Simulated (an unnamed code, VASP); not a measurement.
**BiTe in VASP and in the unnamed code**

The input INCAR:

```
ALGO     = Normal         # electronic algorithm
EDIFF    = 1E-7           # SCF threshold, eV
ENCUT    = 520            # plane-wave cutoff, eV
GGA      = PS             # functional
ISIF     = 2              # what is computed and relaxed
ISMEAR   = 0              # smearing method
LASPH    = T              # aspherical terms in the spheres
LCHARG   = F              # write CHGCAR
LREAL    = F              # projectors in reciprocal space
LWAVE    = F              # write WAVECAR
NBANDS   = 18             # bands
NELM     = 60             # most SCF steps
PREC     = Accurate       # precision mode
SIGMA    = 0.15           # smearing width, eV
```

KPOINTS

```
k-points
0
Gamma
  12 12 12
```

Contents of POSCAR:

```
BiTe
1.0
    2.5263731464      1.3987509848      3.3930015724
   -2.3190423992      1.3987509848      3.2415823366
    0.1036653736     -2.7975019696      3.3172919545
Bi Te
1 1
Direct
    0.5000000000      0.5000000000      0.5000000000
    0.0000000000      0.0000000000      0.0000000000
```

Input for the unnamed code:

```yaml
crystal:
  lattice:
    - [2.5263731464, 1.3987509848, 3.3930015724]
    - [-2.3190423992, 1.3987509848, 3.2415823366]
    - [0.1036653736, -2.7975019696, 3.3172919545]
  atoms:
    - { symbol: Bi, position: [0.5, 0.5, 0.5] }
    - { symbol: Te, position: [0.0, 0.0, 0.0] }
basis:
  ecutwfc: 420
kpoints:
  mp_grid: { grid: [12, 12, 12] }
hamiltonian:
  xc: pbesol
scf:
  occupations: { method: gaussian, width: 0.15 }
output:
  forces: true
  stress: true
  eigenvalues: true
```

Change from the starting cell: strain +0.0625 x Voigt [0, 0, 0, 0, 1, 0], atoms carried along.

Alike in both runs: task single point; functional PBEsol; k mesh 12 × 12 × 12; occupations gaussian, width 0.15 eV; no spin polarisation.

|  | VASP | unnamed code |
| --- | --- | --- |
| version | VASP 6.6.1 | unnamed code |
| potentials or method | VASP PAW PBE potentials, release 64 (Bi_d, Te) | scalar-relativistic, plane waves, PAW |
| plane-wave cutoff (eV) | 520 | 420 |
| valence electrons in the cell | 21 | 31 |

```tsv
	VASP	unnamed code	unnamed code less VASP
gap on the k mesh at the Fermi level (eV)	none	none	-
pressure (GPa)	-2.3	-2.3	+0.02
traceless stress, the component that is largest in VASP (GPa)	-1.56	-1.56	+0.003
```

VASP's potentials were made for PBE, not for PBEsol. A gap of «none» marks a metal or a gap that the smearing closes. The functional is the same, so the differences come from potentials, cutoffs and numerics. VASP's potentials hold 21 valence electrons a cell and the unnamed code's 31, so a difference there can come from the potentials and not from the codes.

Neither program's run includes spin-orbit coupling.

How long it took:

- unnamed code: 40 s of wall time on 1 thread of an Intel Xeon Platinum 8488C (Sapphire Rapids), started by `dft run input.yaml --threads 1 --pin off --max-ram 2560MiB --backend cpu --events-out ev --progress --plain --runs-dir out`.

Each time is that of a single run on a host shared with other jobs, which can slow it. A time includes anything else that the run computed. The unnamed code was a development build.
